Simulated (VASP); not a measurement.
# HfB2 (P6/mmm) in VASP: further runs

HfB2 is run at these levels: PBE; tasks: electric field gradients.

All numbers are computed with VASP 6.6.1; they aren't measurements. Logs are shortened: lines on timing, memory, paths and dates and some standing lists are left out, and cuts for length are marked.

### Step 1. The cell of the first run

It takes space group P6/mmm (No. 191, hexagonal). The conventional cell has a = 3.046 Å, b = 3.046 Å, c = 3.480 Å, α = 90.00°, β = 90.00°, γ = 120.00°. Hf (site symmetry 6/mmm) has 12 B at 2.47 Å and 6 Hf at 3.05 Å within 3.3 Å. B (site symmetry -6m2) has 3 B at 1.76 Å within 2.3 Å.

### Step 2. Electric field gradients, PBE (equal xx and yy strain of -3 %)

The input, INCAR:

```
SYSTEM = HfB2
PREC     = Accurate       ! precision mode
ENCUT    = 420            ! plane-wave cutoff, eV
EDIFF    = 1E-8           ! SCF threshold, eV
ISMEAR   = -1             ! smearing method
SIGMA    = 0.05           ! smearing width, eV
LREAL    = .False.        ! projectors in reciprocal space
LASPH    = .True.         ! aspherical terms in the spheres
NELM     = 120            ! most SCF steps
ALGO     = Normal         ! electronic algorithm
ISIF     = 2              ! what is computed and relaxed
LWAVE    = .False.        ! write WAVECAR
LCHARG   = .False.        ! write CHGCAR
GGA      = PE             ! functional
LEFG     = .True.       
NBANDS   = 15             ! bands
GGA_COMPAT= .False.
```

The input, KPOINTS:

```
Automatic mesh
0
Gamma
  13 13 11
  0 0 0
```

The input, POSCAR:

```
HfB2
1.0
    3.0458000975      0.0000000000      0.0000000000
   -1.5229000488      2.6377402592      0.0000000000
    0.0000000000      0.0000000000      3.4800000000
Hf B
1 2
Direct
    0.0000000000      0.0000000000      0.0000000000
    0.3333333333      0.6666666667      0.5000000000
    0.6666666667      0.3333333333      0.5000000000
```

Potentials or basis: VASP PAW PBE potentials, release 64 (Hf_pv, B).

Command:

```sh
cat potpaw_PBE.64/Hf_pv/POTCAR potpaw_PBE.64/B/POTCAR > POTCAR
mpirun -np 1 vasp_std > vasp.out
```

OUTCAR:

```text
SYSTEM = HfB2
   PREC = Accurate
   ENCUT = 420
   EDIFF = 1E-8
   ISMEAR = -1
   LREAL = .False.
   LASPH = .True.
   NELM = 120
   ISIF = 2
   GGA = PE

 ion  position               nearest neighbor table
   1  0.000  0.000  0.000-   2 2.47   3 2.47   2 2.47   3 2.47   2 2.47   2 2.47   3 2.47   3 2.47
                             3 2.47   3 2.47   2 2.47   2 2.47
   2  0.333  0.667  0.500-   3 1.76   3 1.76   3 1.76   1 2.47   1 2.47   1 2.47   1 2.47   1 2.47
                             1 2.47
   3  0.667  0.333  0.500-   2 1.76   2 1.76   2 1.76   1 2.47   1 2.47   1 2.47   1 2.47   1 2.47
                             1 2.47

  LATTYP: Found a hexagonal cell.
 ALAT       =     3.0458000975
 C/A-ratio  =     1.1425569271

  Lattice vectors:

 A1 = (   3.0458000975,   0.0000000000,   0.0000000000)
 A2 = (  -1.5229000488,   2.6377402592,   0.0000000000)
 A3 = (   0.0000000000,   0.0000000000,   3.4800000000)

Analysis of symmetry for initial positions (statically):
=====================================================================
 Subroutine PRICEL returns:
 Original cell was already a primitive cell.

 Routine SETGRP: Setting up the symmetry group for a
 hexagonal supercell.

 Subroutine GETGRP returns: Found 24 space group operations
 (whereof 24 operations were pure point group operations)
 out of a pool of 24 trial point group operations.

The static configuration has the point symmetry D_6h.

Analysis of symmetry for dynamics (positions and initial velocities):
=====================================================================
 Subroutine PRICEL returns:
 Original cell was already a primitive cell.

 Routine SETGRP: Setting up the symmetry group for a
 hexagonal supercell.

 Subroutine GETGRP returns: Found 24 space group operations
 (whereof 24 operations were pure point group operations)
 out of a pool of 24 trial point group operations.

The dynamic configuration has the point symmetry D_6h.

 Subroutine INISYM returns: Found 24 space group operations
 (whereof 24 operations are pure point group operations),
 and found     1 'primitive' translations

----------------------------------------------------------------------------------------

                                     Primitive cell

  volume of cell :      27.9584

  direct lattice vectors                    reciprocal lattice vectors
     3.045800097  0.000000000  0.000000000     0.328320956  0.189556192  0.000000000
    -1.522900049  2.637740259  0.000000000     0.000000000  0.379112385  0.000000000
     0.000000000  0.000000000  3.480000000     0.000000000  0.000000000  0.287356322

  length of vectors
     3.045800097  3.045800097  3.480000000     0.379112385  0.379112385  0.287356322

  position of ions in fractional coordinates (direct lattice)
     0.000000000  0.000000000  0.000000000
     0.333333333  0.666666667  0.500000000
     0.666666667  0.333333333  0.500000000

  ion indices of the primitive-cell ions
   primitive index   ion index
                 1           1
                 2           2
                 3           3

----------------------------------------------------------------------------------------

 KPOINTS: Automatic mesh

Automatic generation of k-mesh.
 Grid dimensions read from file:
 generate k-points for:   13   13   11

 Generating k-lattice:

  Cartesian coordinates                     Fractional coordinates (reciprocal lattice)
     0.025255458  0.014581246  0.000000000     0.076923077 -0.000000000  0.000000000
     0.000000000  0.029162491  0.000000000     0.000000000  0.076923077  0.000000000
     0.000000000  0.000000000  0.026123302     0.000000000  0.000000000  0.090909091

  Length of vectors
     0.029162491  0.029162491  0.026123302

  Shift w.r.t. Gamma in fractional coordinates (k-lattice)
     0.000000000  0.000000000  0.000000000

 Subroutine IBZKPT returns following result:
[... 38 lines left out ...]
   NGXF,Y,Z  is equivalent  to a cutoff of  21.83, 21.83, 22.93 a.u.
 SYSTEM =  HfB2
   PREC   = accura    normal or accurate (medium, high low for compatibility)
   ISTART =      0    job   : 0-new  1-cont  2-samecut
   ICHARG =      2    charge: 1-file 2-atom 10-const
   ISPIN  =      1    spin polarized calculation?
   LNONCOLLINEAR =      F non collinear calculations
   LSORBIT =      F    spin-orbit coupling
   LASPH  =      T    aspherical Exc in radial PAW
   ENCUT  =  420.0 eV  30.87 Ry    5.56 a.u.   5.09  5.09  5.82*2*pi/ulx,y,z
   NELM   =    120;   NELMIN=  2; NELMDL= -5     # of ELM steps
   EDIFF  = 0.1E-07   stopping-criterion for ELM
   LREAL  =      F    real-space projection
   EDIFFG = 0.1E-06   stopping-criterion for IOM
   NSW    =      0    number of steps for IOM
   IBRION =     -1    ionic relax: 0-MD 1-quasi-New 2-CG
   NFREE  =      0    steps in history (QN), initial steepest desc. (CG)
   ISIF   =      2    stress and relaxation
   ISYM   =      2    0-nonsym 1-usesym 2-fastsym
   POTIM  = 0.5000    time-step for ionic-motion
   TEBEG  =    0.0;   TEEND  =   0.0 temperature during run
   PSTRESS=    0.0 pullay stress
   NELECT =      16.0000    total number of electrons
   NUPDOWN=      -1.0000    fix difference up-down
   EMIN   =  10.00;   EMAX   =-10.00  energy-range for DOS
   EFERMI =   0.00;   METHOD = LEGACY
   ISMEAR =    -1;   SIGMA  =   0.05  broadening in eV -4-tet -1-fermi 0-gaus
   EFERMI_NEDOS =   21; number of points for ismear=-14 and -15
   IALGO  =     38    algorithm
   IMIX   =      4    mixing-type and parameters
     AMIX     =   0.40;   BMIX     =  1.00
     AMIX_MAG =   1.60;   BMIX_MAG =  1.00
  volume/ion in A,a.u.               =       9.32        62.89
  Fermi-wavevector in a.u.,A,eV,Ry     =   1.359181  2.568480 25.135032  1.847373
  Thomas-Fermi vector in A             =   2.485951
   LORBIT       =      0    0 simple, 1 ext, 2 COOP (PROOUT), +10 PAW based schemes
   GGA     = PE    functional components
   LHFCALC =     F    Hartree Fock is set to
   AEXX    =    0.0000 exact exchange contribution
   IVDW    =     0    specifies the selected vdW correction
   LEPSILON=     F    determine dielectric tensor
   LRPA    =     F    only Hartree local field effects (RPA)
 non-spin polarized calculation
  energy-cutoff  :      420.00
  volume of cell :       27.96
 maximum number of plane-waves:       554
   NGX = 11   NGY = 11   NGZ = 11

 number of electron      15.9999997 magnetization

 Free energy of the ion-electron system (eV)
  ---------------------------------------------------
  ext. energy  EPLUGINS =         0.00000000
  ---------------------------------------------------
  free energy    TOTEN  =       -26.26979265 eV

  energy without entropy =      -26.26830651  energy(sigma->0) =      -26.26904958

 E-fermi :   8.2068     XC(G=0): -12.8813

 val. band max:        8.1984126089   @ k =   0.0769   0.0769   0.3636
 cond. band min:       8.2107192069   @ k =   0.2308   0.2308   0.0000
 fundamental gap:      0.0123065980
 Fermi energy:         8.2068142214

 k-point     1 :       0.0000    0.0000    0.0000
  band No.  band energies     occupation
      1     -22.3624      2.00000
      2     -21.7125      2.00000
      3     -21.7125      2.00000
      4      -5.9661      2.00000
      5       4.8421      2.00000
      6       5.1372      2.00000
      7       5.3637      2.00000
      8       5.3637      2.00000
      9      12.5263      0.00000
     10      12.5263      0.00000
     11      12.8740      0.00000
     12      12.8740      0.00000
     13      13.6469      0.00000
     14      13.6469      0.00000
[... 401 lines left out ...]
      2     -21.9438      2.00000
      3     -21.7619      2.00000
      4      -5.3048      2.00000
      5       3.8826      2.00000
      6       4.1993      2.00000
      7       5.3224      2.00000
      8       6.0231      2.00000
      9      10.5010      0.00000
     10      11.1243      0.00000
     11      12.9796      0.00000
     12      13.2040      0.00000
     13      14.1562      0.00000
     14      15.8844      0.00000
     15      16.2048      0.00000

 [... further k-points ...]
[... 5 lines left out ...]
  --------------------------------------------------------------------------------------
  -------------------------------------------------------------------------------------
  Total        4.1721200      4.1721200      1.7657667     -0.0000000      0.0000000     -0.0000000
  in kB      239.0863072    239.0863072    101.1885163     -0.0000000      0.0000000     -0.0000000
  external PRESSURE =     193.1203769 kB  Pullay stress =       0.0000000 kB

 VOLUME and BASIS-vectors are now :
 -----------------------------------------------------------------------------
  energy-cutoff  :      420.00
  volume of cell :       27.96
      direct lattice vectors                 reciprocal lattice vectors
     3.045800097  0.000000000  0.000000000     0.328320956  0.189556192  0.000000000
    -1.522900049  2.637740259  0.000000000     0.000000000  0.379112385  0.000000000
     0.000000000  0.000000000  3.480000000     0.000000000  0.000000000  0.287356322

 POSITION                                       TOTAL-FORCE (eV/Angst)
 -----------------------------------------------------------------------------------
      0.00000      0.00000      0.00000        -0.000000     -0.000000      0.000000
     -0.00000      1.75849      1.74000        -0.000000      0.000000      0.000000
      1.52290      0.87925      1.74000         0.000000      0.000000     -0.000000
 -----------------------------------------------------------------------------------
    total drift:                               -0.000000      0.000000      0.000000

  FREE ENERGIE OF THE ION-ELECTRON SYSTEM (eV)
  ---------------------------------------------------
  free  energy   TOTEN  =       -26.2697926536 eV

  energy  without entropy=      -26.2683065084  energy(sigma->0) =      -26.26904958

 Electric field gradients (V/A^2)
---------------------------------------------------------------------
 ion       V_xx      V_yy      V_zz      V_xy      V_xz      V_yz
---------------------------------------------------------------------
   1     -42.195   -42.194    84.389     0.001    -0.000    -0.000
   2      -1.665    -1.665     3.331    -0.000     0.000     0.000
   3      -1.665    -1.665     3.331    -0.000     0.000     0.000
---------------------------------------------------------------------

 Electric field gradients after diagonalization (V/A^2)
 (convention: |V_zz| > |V_xx| > |V_yy|)
----------------------------------------------------------------------
 ion       V_xx      V_yy      V_zz     asymmetry (V_yy - V_xx)/ V_zz
----------------------------------------------------------------------
   1     -42.195   -42.194    84.389       0.000
   2      -1.665    -1.665     3.331       0.000
   3      -1.665    -1.665     3.331       0.000
----------------------------------------------------------------------

           NMR quadrupolar parameters

 Cq : quadrupolar parameter    Cq=e*Q*V_zz/h
 eta: asymmetry parameters     (V_yy - V_xx)/ V_zz
 Q  : nuclear electric quadrupole moment in mb (millibarn)
----------------------------------------------------------------------
 ion       Cq(MHz)       eta       Q (mb)
----------------------------------------------------------------------
   1       0.204       0.000       1.000
   2       0.008       0.000       1.000
   3       0.008       0.000       1.000
----------------------------------------------------------------------
```

Run time: 34 s. Hardware: 1 thread of Intel Xeon Platinum 8259CL at 2.50GHz (Skylake/Cascade Lake), shared host; peak memory 0.15 GiB.

What came out:

| Item | Value |
| --- | --- |
| Free energy | -26.2698 eV |
| Pressure | 19.3 GPa |
| Band gap on the k mesh | zero (bands 8 and 9 overlap by 1.44 eV) |
| Largest electric field gradient by atom | Hf +84.4; B +3.3 V/Å² |

Levels at points of the mesh, in eV from the Fermi level:
| k point | band 5 | band 6 | band 7 | band 8 | band 9 | band 10 | band 11 | band 12 |
| --- | --- | --- | --- | --- | --- | --- | --- | --- |
| (0.00, 0.00, 0.00) | -3.36 | -3.07 | -2.84 | -2.84 | 4.32 | 4.32 | 4.67 | 4.67 |

Electric field gradients, principal values (V/Å²):
```tsv
atom	least	middle	greatest (by size)
1 Hf	-42.194	-42.195	84.389
2 B	-1.665	-1.665	3.331
3 B	-1.665	-1.665	3.331
```

Caveat: the cell differs from its parent crystal (equal xx and yy strain of -3 %); the stress differs along the axes, from 10 to 24 GPa; without QUAD_EFG the Cq values of the log hold for a quadrupole moment of 1 mb, not for the nuclei; spin-orbit coupling is left out, which moves the levels of the heavy elements.

(Continued in part 2 of 2.)

The gap in the log of VASP goes by the Fermi energy; the results here count the filled bands.